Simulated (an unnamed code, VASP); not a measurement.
## One calculation of LiNbO3, two programs

Contents of INCAR:

```
SYSTEM = LiNbO3
PREC = Accurate
ENCUT = 520
EDIFF = 1E-7
ISMEAR = 0
SIGMA = 0.05
LREAL = .False.
LASPH = .True.
NELM = 60
ALGO = Normal
ISIF = 2
LWAVE = .False.
LCHARG = .False.
GGA = PE
NBANDS = 45
```

File KPOINTS:

```
Automatic mesh
0
Gamma
  6 6 6
  0 0 0
```

Contents of POSCAR:

```
LiNbO3
1.0
    2.5664202359      1.4817234141      5.0060593121
   -2.5664202359      1.4817234141      5.0060593121
    0.0000000000     -2.9634468281      5.0060593122
Li Nb O
2 2 6
Direct
    0.2815913687      0.2815913687      0.2815913687
    0.7815913687      0.7815913687      0.7815913687
    0.0004900497      0.0004900497      0.0004900497
    0.5004900497      0.5004900497      0.5004900497
    0.1104619503      0.3580262714      0.7211003599
    0.7211003599      0.1104619503      0.3580262714
    0.3580262714      0.7211003599      0.1104619503
    0.2211003599      0.8580262714      0.6104619503
    0.8580262714      0.6104619503      0.2211003599
    0.6104619503      0.2211003599      0.8580262714
```

Input for the unnamed code:

```yaml
crystal:
  lattice:
    - [2.5664202359, 1.4817234141, 5.0060593121]
    - [-2.5664202359, 1.4817234141, 5.0060593121]
    - [0.0, -2.9634468281, 5.0060593122]
  atoms:
    - { symbol: Li, position: [0.2815913687, 0.2815913687, 0.2815913687] }
    - { symbol: Li, position: [0.7815913687, 0.7815913687, 0.7815913687] }
    - { symbol: Nb, position: [0.0004900497, 0.0004900497, 0.0004900497] }
    - { symbol: Nb, position: [0.5004900497, 0.5004900497, 0.5004900497] }
    - { symbol: O, position: [0.1104619503, 0.3580262714, 0.7211003599] }
    - { symbol: O, position: [0.7211003599, 0.1104619503, 0.3580262714] }
    - { symbol: O, position: [0.3580262714, 0.7211003599, 0.1104619503] }
    - { symbol: O, position: [0.2211003599, 0.8580262714, 0.6104619503] }
    - { symbol: O, position: [0.8580262714, 0.6104619503, 0.2211003599] }
    - { symbol: O, position: [0.6104619503, 0.2211003599, 0.8580262714] }
basis:
  ecutwfc: 520.0
kpoints:
  mp_grid: { grid: [6, 6, 6] }
hamiltonian:
  xc: pbe
  pseudopotentials: { kind: paw, paw: { folder: soft_1 } }
scf:
  occupations: { method: gaussian, width: 0.05 }
output:
  forces: true
  stress: true
  eigenvalues: true
```

Alike in both runs: task single point; functional PBE; k mesh 6 × 6 × 6; occupations gaussian, width 0.05 eV; no spin polarisation.

```csv
,VASP,unnamed code
version,VASP 6.6.1,unnamed code
potentials or method,"VASP PAW PBE potentials, release 64 (Li_sv, Nb_sv, O)","scalar-relativistic, plane waves, PAW"
plane-wave cutoff (eV),520,520
valence electrons in the cell,68,68
```

|  | VASP | unnamed code | unnamed code less VASP |
| --- | --- | --- | --- |
| gap on the k mesh at the Fermi level (eV) | 3.29 | 3.31 | +0.012 |
| least direct gap on the mesh (eV) | 3.30 | 3.32 | +0.012 |
| rms of the force components (eV/Å) | 0.238 | 0.245 | +0.0070 |

Atom by atom the forces differ by 0.010 eV/Å (rms over components).

Noted on VASP's run: the cutoff is under 1.25 times that of the potentials, so the pressure is a little rough.

Cost of the runs:

- unnamed code: 5.2 s of wall time on 4 threads of an Arm Neoverse V1, started by `dft run input.yaml --threads 4 --pin off --max-ram 8192MiB --backend cpu --events-out ev --progress --plain --runs-dir out`.

Each time is that of a single run on a host shared with other jobs, which can slow it. A run may also have computed things that aren't shown. The unnamed code was a development build.
